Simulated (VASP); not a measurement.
# AlH7 (P6_3/mcm) in VASP: further runs

The runs below take AlH7 through relaxation of cell and atoms, single point, with PBE.

All numbers are computed with VASP 6.6.1; they aren't measurements. Logs are shortened: lines on timing, memory, paths and dates and some standing lists are left out, and cuts for length are marked.

### Step 1. The cell of the first run

It takes space group P6_3/mcm (No. 193, hexagonal). The conventional cell has a = 7.454 Å, b = 7.454 Å, c = 4.781 Å, α = 90.00°, β = 90.00°, γ = 120.00°. Al (site symmetry -3m) has 6 H at 1.78 Å and 2 Al at 2.39 Å within 2.4 Å. H (site symmetry 3) has 1 H at 0.75 Å within 1.0 Å. H (site symmetry m2m) has 2 Al at 1.78 Å and 2 H at 2.28 Å within 2.4 Å.

### Step 2. Relaxation of cell and atoms, PBE

Contents of INCAR:

```
SYSTEM = AlH7
PREC = Accurate
ENCUT = 600
EDIFF = 1E-6
ISMEAR = 0
SIGMA = 0.02
LREAL = Auto
LASPH = .TRUE.
NELM = 80
ALGO = Normal
ISIF = 3
LWAVE = .FALSE.
LCHARG = .FALSE.
GGA = PE
IBRION = 2
NSW = 100
EDIFFG = -0.01
```

Contents of KPOINTS:

```
regular mesh
0
G
  6 6 6
  0 0 0
```

Contents of POSCAR:

```
AlH7
1.0
    7.4536740512      0.0000000000      0.0000000000
   -3.7268370256      6.4550710799      0.0000000000
    0.0000000000      0.0000000000      4.7811506860
Al H
2 14
Direct
    0.0000000000      0.0000000000      0.0000000000
    0.0000000000      0.0000000000      0.5000000000
    0.3333333333      0.6666666667      0.4218059588
    0.3333333333      0.6666666667      0.5781940412
    0.3333333333      0.6666666667      0.9218059588
    0.3333333333      0.6666666667      0.0781940412
    0.6666666667      0.3333333333      0.9218059588
    0.6666666667      0.3333333333      0.0781940412
    0.6666666667      0.3333333333      0.4218059588
    0.6666666667      0.3333333333      0.5781940412
    0.0000000000      0.8235138252      0.7500000000
    0.8235138252      0.0000000000      0.7500000000
    0.8235138252      0.8235138252      0.2500000000
    0.1764861748      0.1764861748      0.7500000000
    0.0000000000      0.1764861748      0.2500000000
    0.1764861748      0.0000000000      0.2500000000
```

Potentials or basis: VASP PAW PBE potentials, release 64 (Al, H).

Run with:

```bash
cat potpaw_PBE.64/Al/POTCAR potpaw_PBE.64/H/POTCAR > POTCAR
mpirun -np 1 vasp_std > vasp.out
```

OUTCAR:

```text
SYSTEM = AlH7
   PREC = Accurate
   ENCUT = 600
   EDIFF = 1E-6
   ISMEAR = 0
   LREAL = Auto
   LASPH = .TRUE.
   NELM = 80
   ISIF = 3
   GGA = PE
   IBRION = 2
   NSW = 100
   EDIFFG = -0.01

 ion  position               nearest neighbor table
   1  0.000  0.000  0.000-  12 1.78  16 1.78  13 1.78  14 1.78  15 1.78  11 1.78   2 2.39   2 2.39

   2  0.000  0.000  0.500-  12 1.78  16 1.78  13 1.78  14 1.78  15 1.78  11 1.78   1 2.39   1 2.39

   3  0.333  0.667  0.422-   4 0.75
   4  0.333  0.667  0.578-   3 0.75
   5  0.333  0.667  0.922-   6 0.75
   6  0.333  0.667  0.078-   5 0.75
   7  0.667  0.333  0.922-   8 0.75
   8  0.667  0.333  0.078-   7 0.75
   9  0.667  0.333  0.422-  10 0.75
  10  0.667  0.333  0.578-   9 0.75
  11  0.000  0.824  0.750-   1 1.78   2 1.78
  12  0.824  0.000  0.750-   1 1.78   2 1.78
  13  0.824  0.824  0.250-   1 1.78   2 1.78
  14  0.176  0.176  0.750-   1 1.78   2 1.78
  15  0.000  0.176  0.250-   1 1.78   2 1.78
  16  0.176  0.000  0.250-   1 1.78   2 1.78

  LATTYP: Found a hexagonal cell.
 ALAT       =     7.4536740512
 C/A-ratio  =     0.6414488550

  Lattice vectors:

 A1 = (   7.4536740512,   0.0000000000,   0.0000000000)
 A2 = (  -3.7268370256,   6.4550710799,   0.0000000000)
 A3 = (   0.0000000000,   0.0000000000,   4.7811506860)

Analysis of symmetry for initial positions (statically):
=====================================================================
 Subroutine PRICEL returns:
 Original cell was already a primitive cell.

 Routine SETGRP: Setting up the symmetry group for a
 hexagonal supercell.

 Subroutine GETGRP returns: Found 24 space group operations
 (whereof 12 operations were pure point group operations)
 out of a pool of 24 trial point group operations.

The static configuration has the point symmetry D_3d.
 The point group associated with its full space group is D_6h.

Analysis of symmetry for dynamics (positions and initial velocities):
=====================================================================
 Subroutine PRICEL returns:
 Original cell was already a primitive cell.

 Routine SETGRP: Setting up the symmetry group for a
 hexagonal supercell.

 Subroutine GETGRP returns: Found 24 space group operations
 (whereof 12 operations were pure point group operations)
[... 136 lines left out ...]
   NFREE  =      1    steps in history (QN), initial steepest desc. (CG)
   ISIF   =      3    stress and relaxation
   ISYM   =      2    0-nonsym 1-usesym 2-fastsym
   POTIM  = 0.5000    time-step for ionic-motion
   TEBEG  =    0.0;   TEEND  =   0.0 temperature during run
   PSTRESS=    0.0 pullay stress
   NELECT =      20.0000    total number of electrons
   NUPDOWN=      -1.0000    fix difference up-down
   EMIN   =  10.00;   EMAX   =-10.00  energy-range for DOS
   EFERMI =   0.00;   METHOD = LEGACY
   ISMEAR =     0;   SIGMA  =   0.02  broadening in eV -4-tet -1-fermi 0-gaus
   EFERMI_NEDOS =   21; number of points for ismear=-14 and -15
   IALGO  =     38    algorithm
   IMIX   =      4    mixing-type and parameters
     AMIX     =   0.40;   BMIX     =  1.00
     AMIX_MAG =   1.60;   BMIX_MAG =  1.00
  volume/ion in A,a.u.               =      14.38        97.02
  Fermi-wavevector in a.u.,A,eV,Ry     =   0.725243  1.370511  7.156357  0.525977
  Thomas-Fermi vector in A             =   1.815916
   LORBIT       =      0    0 simple, 1 ext, 2 COOP (PROOUT), +10 PAW based schemes
   GGA     = PE    functional components
   LHFCALC =     F    Hartree Fock is set to
   AEXX    =    0.0000 exact exchange contribution
   IVDW    =     0    specifies the selected vdW correction
   LEPSILON=     F    determine dielectric tensor
   LRPA    =     F    only Hartree local field effects (RPA)
 conjugate gradient relaxation of ions
 non-spin polarized calculation
 Gauss-broadening in eV      SIGMA  =   0.02
  energy-cutoff  :      600.00
  volume of cell :      230.04
 maximum number of plane-waves:      7711
 NGX is ok and might be reduce to    60
   NGX = 29   NGY = 29   NGZ = 19

--------------------------------------- Ionic step        1  -------------------------------------------

 number of electron      19.9999992 magnetization

 Free energy of the ion-electron system (eV)
  ---------------------------------------------------
  ext. energy  EPLUGINS =         0.00000000
  ---------------------------------------------------
  free energy    TOTEN  =       -53.32333645 eV

  energy without entropy =      -53.32333645  energy(sigma->0) =      -53.32333645

------------------------ aborting loop because EDIFF is reached ----------------------------------------

  FORCE on cell =-STRESS in cart. coord.  units (eV):
  Direction    XX          YY          ZZ          XY          YZ          ZX
  --------------------------------------------------------------------------------------
  -------------------------------------------------------------------------------------
  Total       -0.0406565     -0.0406565     -0.2311525      0.0000000      0.0000000     -0.0000000
  in kB       -0.2831633     -0.2831633     -1.6099240      0.0000000      0.0000000     -0.0000000
  external PRESSURE =      -0.7254169 kB  Pullay stress =       0.0000000 kB
[... 87 lines left out ...]
--------------------------------------- Ionic step        3  -------------------------------------------

 number of electron      19.9999992 magnetization

 Free energy of the ion-electron system (eV)
  ---------------------------------------------------
  ext. energy  EPLUGINS =         0.00000000
  ---------------------------------------------------
  free energy    TOTEN  =       -53.32339766 eV

  energy without entropy =      -53.32339766  energy(sigma->0) =      -53.32339766

 E-fermi :  -3.6293     XC(G=0):  -5.5283

 val. band max:       -3.7262839282   @ k =   0.5000   0.0000   0.0000
 cond. band min:      -1.4441519093   @ k =   0.3333   0.3333   0.0000
 fundamental gap:      2.2821320189
 Fermi energy:        -3.6293101998

 k-point     1 :       0.0000    0.0000    0.0000
  band No.  band energies     occupation
      1     -11.4279      2.00000
      2      -9.2813      2.00000
      3      -9.1842      2.00000
      4      -7.6580      2.00000
      5      -6.3961      2.00000
      6      -6.3961      2.00000
[... 505 lines left out ...]
      6      -7.9729      2.00000
[... 11 lines left out ...]
     18       4.0197      0.00000
     19       4.9508      0.00000

 [... further k-points ...]

------------------------ aborting loop because EDIFF is reached ----------------------------------------

  FORCE on cell =-STRESS in cart. coord.  units (eV):
  Direction    XX          YY          ZZ          XY          YZ          ZX
  --------------------------------------------------------------------------------------
  -------------------------------------------------------------------------------------
  Total       -0.0334494     -0.0334494     -0.0980210     -0.0000000      0.0000000     -0.0000000
  in kB       -0.2330455     -0.2330455     -0.6829221     -0.0000000      0.0000000     -0.0000000
  external PRESSURE =      -0.3830043 kB  Pullay stress =       0.0000000 kB
[... 31 lines left out ...]
  FREE ENERGIE OF THE ION-ELECTRON SYSTEM (eV)
  ---------------------------------------------------
  free  energy   TOTEN  =       -53.3233976634 eV

  energy  without entropy=      -53.3233976634  energy(sigma->0) =      -53.32339766

 reached required accuracy - stopping structural energy minimisation
```

OSZICAR:

```text
N       E                     dE             d eps       ncg     rms          rms(c)
DAV:   1     0.317536024817E+02    0.31754E+02   -0.70712E+03  1064   0.845E+02
DAV:   2    -0.503026995836E+02   -0.82056E+02   -0.78527E+02  1240   0.138E+02
DAV:   3    -0.574937032092E+02   -0.71910E+01   -0.71712E+01  1355   0.443E+01
[... 17 lines left out ...]
       N       E                     dE             d eps       ncg     rms          rms(c)
DAV:   1    -0.533234075123E+02   -0.20672E-03   -0.19823E-03  1222   0.245E-01    0.239E-02
DAV:   2    -0.533234009367E+02    0.65756E-05   -0.15991E-05  1280   0.210E-02    0.134E-02
DAV:   3    -0.533233976152E+02    0.33215E-05   -0.68471E-06  1279   0.107E-02    0.116E-03
DAV:   4    -0.533233976634E+02   -0.48240E-07   -0.18625E-07   695   0.254E-03
   3 F= -.53323398E+02 E0= -.53323398E+02  d E =-.612103E-04
```

Run time: 2.3 min. Hardware: 1 thread of Intel Xeon 6975P-C (Granite Rapids), shared host; peak memory 0.4 GiB.

Results:

- Free energy: -53.3234 eV
- Relaxed volume: 14.37 Å³/atom
- Relaxed cell: a = 7.453 Å, b = 7.453 Å, c = 4.780 Å, α = 90.00°, β = 90.00°, γ = 120.00°
- Space group after relaxing (to 0.1 Å): P6_3/mcm (No. 193)
- Energy gained by relaxing: 0.0 meV/atom
- Ionic steps: 3
- Pressure after relaxing: 0.0 GPa
- Largest force after relaxing: 0.009 eV/Å
- Band gap on the k mesh: 2.28 eV

Forces on the atoms (eV/Å):
```
Al   0.000  0.000  0.000
Al   0.000  0.000  0.000
H    0.000  0.000 -0.009
H    0.000  0.000  0.009
H    0.000  0.000 -0.009
H    0.000  0.000  0.009
H    0.000  0.000 -0.009
H    0.000  0.000  0.009
H    0.000  0.000 -0.009
H    0.000  0.000  0.009
H    0.001 -0.001  0.000
H   -0.001  0.000  0.000
H   -0.001 -0.001  0.000
H    0.001  0.001  0.000
H   -0.001  0.001  0.000
H    0.001  0.000  0.000
```

Final structure:
```
CELL_PARAMETERS angstrom
7.45335 0.00000 0.00000
-3.72667 6.45479 0.00000
0.00000 0.00000 4.77997
ATOMIC_POSITIONS crystal
Al 0.00000 0.00000 0.00000
Al 0.00000 0.00000 0.50000
H 0.33333 0.66667 0.42188
H 0.33333 0.66667 0.57812
H 0.33333 0.66667 0.92188
H 0.33333 0.66667 0.07812
H 0.66667 0.33333 0.92188
H 0.66667 0.33333 0.07812
H 0.66667 0.33333 0.42188
H 0.66667 0.33333 0.57812
H 0.00000 0.82351 0.75000
H 0.82351 0.00000 0.75000
H 0.82351 0.82351 0.25000
H 0.17649 0.17649 0.75000
H 0.00000 0.17649 0.25000
H 0.17649 0.00000 0.25000
```

A k mesh can miss the band edges.

(Continued in part 2 of 2.)
